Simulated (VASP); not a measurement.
# CSe2 (Cmce) in VASP: notebook

The runs below take CSe2 through single point, with r2SCAN.

Everything below comes from runs of VASP 6.6.1. Logs are shortened: lines on timing, memory, paths and dates and some standing lists are left out, and cuts for length are marked.

## (1) The cell of the first run

It takes space group Cmce (No. 64, orthorhombic). The conventional cell has a = 4.787 Å, b = 4.771 Å, c = 7.611 Å, α = 90.00°, β = 90.00°, γ = 90.00°. Se (site symmetry m) has 1 C at 1.71 Å within 2.3 Å. C (site symmetry 2/m) has 2 Se at 1.71 Å within 2.3 Å.

## (2) Single point, r2SCAN

The input, POSCAR:

```
CSe2
1.0
    2.3936771649     -2.3852566819      0.0000000000
    2.3936771649      2.3852566819      0.0000000000
    0.0000000000      0.0000000000      7.6111089568
Se C
4 2
Direct
    0.2756985437      0.7243014563      0.8571062321
    0.7243014563      0.2756985437      0.1428937679
    0.2243014563      0.7756985437      0.3571062321
    0.7756985437      0.2243014563      0.6428937679
    0.0000000000      0.0000000000      0.0000000000
    0.5000000000      0.5000000000      0.5000000000
```

The input, INCAR.step1:

```
ALGO     = Normal         # electronic algorithm
EDIFF    = 1E-4           # SCF threshold, eV
ENCUT    = 520            # plane-wave cutoff, eV
GGA      = PE             # functional
ISMEAR   = -1             # smearing method
LASPH    = True           # aspherical terms in the spheres
LCHARG   = False          # write CHGCAR
LREAL    = False          # projectors in reciprocal space
LWAVE    = True           # write WAVECAR
NBANDS   = 25             # bands
NELM     = 80             # most SCF steps
PREC     = Accurate       # precision mode
SIGMA    = 0.05           # smearing width, eV
```

The input, INCAR.step2:

```
ALGO     = Normal         # electronic algorithm
EDIFF    = 1E-6           # SCF threshold, eV
ENCUT    = 520            # plane-wave cutoff, eV
ISIF     = 2              # what is computed and relaxed
ISMEAR   = -1             # smearing method
ISTART   = 1            
LASPH    = True           # aspherical terms in the spheres
LCHARG   = True           # write CHGCAR
LELF     = True           # ELF
LMIXTAU  = True         
LREAL    = False          # projectors in reciprocal space
LVHAR    = True         
LWAVE    = False          # write WAVECAR
METAGGA  = R2SCAN         # meta-GGA
NBANDS   = 25             # bands
NELM     = 80             # most SCF steps
PREC     = Accurate       # precision mode
SIGMA    = 0.05           # smearing width, eV
```

The input, KPOINTS:

```
k-points
0
Gamma
  6 6 3
```

Potentials or basis: VASP PAW PBE potentials, release 64 (Se, C).

Command:

```console
$ cat potpaw_PBE.64/Se/POTCAR potpaw_PBE.64/C/POTCAR > POTCAR
$ cp INCAR.step1 INCAR
$ mpirun -np 1 vasp_std > vasp.out
$ cp INCAR.step2 INCAR
$ mpirun -np 1 vasp_std > vasp.out
```

OUTCAR:

```text
EDIFF = 1E-6
   ENCUT = 520
   ISIF = 2
   ISMEAR = -1
   ISTART = 1
   LASPH = True
   LREAL = False
   METAGGA = R2SCAN
   NELM = 80
   PREC = Accurate

 ion  position               nearest neighbor table
   1  0.276  0.724  0.857-   5 1.71
   2  0.724  0.276  0.143-   5 1.71
   3  0.224  0.776  0.357-   6 1.71
   4  0.776  0.224  0.643-   6 1.71
   5  0.000  0.000  0.000-   1 1.71   2 1.71
   6  0.500  0.500  0.500-   3 1.71   4 1.71

  LATTYP: Found a base centered orthorhombic cell.
 ALAT       =     4.7705133638
 B/A-ratio  =     1.0035302209
 C/A-ratio  =     1.5954486187

  Lattice vectors:

 A1 = (  -2.3936771649,  -2.3852566819,   0.0000000000)
 A2 = (   2.3936771649,  -2.3852566819,   0.0000000000)
 A3 = (   0.0000000000,   0.0000000000,   7.6111089568)

Analysis of symmetry for initial positions (statically):
=====================================================================
 Subroutine PRICEL returns:
 Original cell was already a primitive cell.

 Routine SETGRP: Setting up the symmetry group for a
 base centered orthorhombic supercell.

 Subroutine GETGRP returns: Found  8 space group operations
 (whereof  4 operations were pure point group operations)
 out of a pool of  8 trial point group operations.

The static configuration has the point symmetry C_2h.
 The point group associated with its full space group is D_2h.

Analysis of symmetry for dynamics (positions and initial velocities):
=====================================================================
 Subroutine PRICEL returns:
 Original cell was already a primitive cell.

 Routine SETGRP: Setting up the symmetry group for a
 base centered orthorhombic supercell.

 Subroutine GETGRP returns: Found  8 space group operations
 (whereof  4 operations were pure point group operations)
 out of a pool of  8 trial point group operations.

The dynamic configuration has the point symmetry C_2h.
 The point group associated with its full space group is D_2h.

 Subroutine INISYM returns: Found  8 space group operations
 (whereof  4 operations are pure point group operations),
 and found     1 'primitive' translations

----------------------------------------------------------------------------------------

[... 99 lines left out ...]
   NELM   =     80;   NELMIN=  2; NELMDL=  0     # of ELM steps
   EDIFF  = 0.1E-05   stopping-criterion for ELM
   LREAL  =      F    real-space projection
   EDIFFG = 0.1E-04   stopping-criterion for IOM
   NSW    =      0    number of steps for IOM
   IBRION =     -1    ionic relax: 0-MD 1-quasi-New 2-CG
   NFREE  =      0    steps in history (QN), initial steepest desc. (CG)
   ISIF   =      2    stress and relaxation
   ISYM   =      2    0-nonsym 1-usesym 2-fastsym
   POTIM  = 0.5000    time-step for ionic-motion
   TEBEG  =    0.0;   TEEND  =   0.0 temperature during run
   PSTRESS=    0.0 pullay stress
   NELECT =      32.0000    total number of electrons
   NUPDOWN=      -1.0000    fix difference up-down
   EMIN   =  10.00;   EMAX   =-10.00  energy-range for DOS
   EFERMI =   0.00;   METHOD = LEGACY
   ISMEAR =    -1;   SIGMA  =   0.05  broadening in eV -4-tet -1-fermi 0-gaus
   EFERMI_NEDOS =   21; number of points for ismear=-14 and -15
   IALGO  =     38    algorithm
   IMIX   =      4    mixing-type and parameters
     AMIX     =   0.40;   BMIX     =  1.00
     AMIX_MAG =   1.60;   BMIX_MAG =  1.00
  volume/ion in A,a.u.               =      14.49        97.75
  Fermi-wavevector in a.u.,A,eV,Ry     =   1.173362  2.217332 18.732201  1.376778
  Thomas-Fermi vector in A             =   2.309776
   LORBIT       =      0    0 simple, 1 ext, 2 COOP (PROOUT), +10 PAW based schemes
   METAGGA = R2SCAN    functional components
   LHFCALC =     F    Hartree Fock is set to
   AEXX    =    0.0000 exact exchange contribution
   IVDW    =     0    specifies the selected vdW correction
   LEPSILON=     F    determine dielectric tensor
   LRPA    =     F    only Hartree local field effects (RPA)
 non-spin polarized calculation
  energy-cutoff  :      520.00
  volume of cell :       86.91
 maximum number of plane-waves:      2356
 NGX is ok and might be reduce to    28

 number of electron      31.9999996 magnetization

 Free energy of the ion-electron system (eV)
  ---------------------------------------------------
  ext. energy  EPLUGINS =         0.00000000
  ---------------------------------------------------
  free energy    TOTEN  =       -68.38207685 eV

  energy without entropy =      -68.37375993  energy(sigma->0) =      -68.37791839

 E-fermi :   6.8929     XC(G=0): -11.7084

 val. band max:        6.8755666256   @ k =   0.3333   0.0000   0.0000
 cond. band min:       6.8970060374   @ k =   0.1667   0.0000   0.0000
 fundamental gap:      0.0214394118
 Fermi energy:         6.8928918682

 k-point     1 :       0.0000    0.0000    0.0000
  band No.  band energies     occupation
      1     -12.4046      2.00000
      2     -10.9015      2.00000
      3      -9.8365      2.00000
      4      -7.0557      2.00000
      5      -2.7608      2.00000
      6      -0.7847      2.00000
[... 661 lines left out ...]
     24      14.7712      0.00000
     25      17.6660      0.00000

 [... further k-points ...]

------------------------ aborting loop because EDIFF is reached ----------------------------------------

  FORCE on cell =-STRESS in cart. coord.  units (eV):
  Direction    XX          YY          ZZ          XY          YZ          ZX
  --------------------------------------------------------------------------------------
  -------------------------------------------------------------------------------------
  Total       16.2244399     16.7768403     16.5960076      0.0000000      0.0000000      0.0000000
  in kB      299.0898416    309.2730801    305.9395152      0.0000000      0.0000000      0.0000000
  external PRESSURE =     304.7674790 kB  Pullay stress =       0.0000000 kB

 VOLUME and BASIS-vectors are now :
 -----------------------------------------------------------------------------
  energy-cutoff  :      520.00
  volume of cell :       86.91
      direct lattice vectors                 reciprocal lattice vectors
     2.393677165 -2.385256682  0.000000000     0.208883640 -0.209621046  0.000000000
     2.393677165  2.385256682  0.000000000     0.208883640  0.209621046  0.000000000
     0.000000000  0.000000000  7.611108957     0.000000000  0.000000000  0.131386899

 POSITION                                       TOTAL-FORCE (eV/Angst)
 -----------------------------------------------------------------------------------
      2.39368      1.07003      6.52353         0.000000     -0.101302     -0.085467
      2.39368     -1.07003      1.08758         0.000000      0.101302      0.085467
      2.39368      1.31522      2.71797         0.000000      0.101302     -0.085467
      2.39368     -1.31522      4.89313         0.000000     -0.101302      0.085467
      0.00000      0.00000      0.00000         0.000000      0.000000      0.000000
      2.39368      0.00000      3.80555        -0.000000      0.000000      0.000000
 -----------------------------------------------------------------------------------
    total drift:                               -0.000000     -0.000000     -0.000000

  FREE ENERGIE OF THE ION-ELECTRON SYSTEM (eV)
  ---------------------------------------------------
  free  energy   TOTEN  =       -68.3820768510 eV

  energy  without entropy=      -68.3737599336  energy(sigma->0) =      -68.37791839
```

OSZICAR.step1:

```text
N       E                     dE             d eps       ncg     rms          rms(c)
DAV:   1     0.143379048718E+03    0.14338E+03   -0.14473E+04  1300   0.116E+03
DAV:   2    -0.169094467587E+02   -0.16029E+03   -0.14990E+03  1733   0.198E+02
DAV:   3    -0.263252688441E+02   -0.94158E+01   -0.91947E+01  1673   0.498E+01
DAV:   4    -0.264288681811E+02   -0.10360E+00   -0.10339E+00  1487   0.585E+00
DAV:   5    -0.264301116129E+02   -0.12434E-02   -0.12423E-02  1672   0.610E-01    0.180E+01
DAV:   6    -0.239949464877E+02    0.24352E+01   -0.70738E+00  1519   0.193E+01    0.766E+00
DAV:   7    -0.238382330131E+02    0.15671E+00   -0.15577E+00  1464   0.774E+00    0.603E+00
DAV:   8    -0.238575731165E+02   -0.19340E-01   -0.29962E-01  1554   0.279E+00    0.110E+00
DAV:   9    -0.238212199854E+02    0.36353E-01   -0.51293E-02  1585   0.162E+00    0.268E-01
DAV:  10    -0.238223625197E+02   -0.11425E-02   -0.16495E-02  1495   0.647E-01    0.111E-01
DAV:  11    -0.238222608983E+02    0.10162E-03   -0.13020E-04  1134   0.766E-02    0.758E-02
DAV:  12    -0.238222399566E+02    0.20942E-04   -0.12242E-04   825   0.647E-02
   1 F= -.23822240E+02 E0= -.23817776E+02  d E =-.892758E-02
```

It took 85 s on 1 thread of Intel Xeon 6975P-C (Granite Rapids), shared host; peak memory 0.23 GiB.

Results:

- Free energy: -68.3821 eV
- Pressure: 30.5 GPa
- Largest force: 0.133 eV/Å
- Band gap on the k mesh: zero (bands 16 and 17 overlap by 1.01 eV)

Forces on the atoms (eV/Å):
```
Se   0.000 -0.101 -0.085
Se   0.000  0.101  0.085
Se   0.000  0.101 -0.085
Se   0.000 -0.101  0.085
C    0.000  0.000  0.000
C    0.000  0.000  0.000
```

Caveat: the cell stands under pressure; the PAW data sets were made with another functional, which shifts forces and pressure a little.

[end of part 1 of 2]

The gap in the log of VASP goes by the Fermi energy; the results here count the filled bands.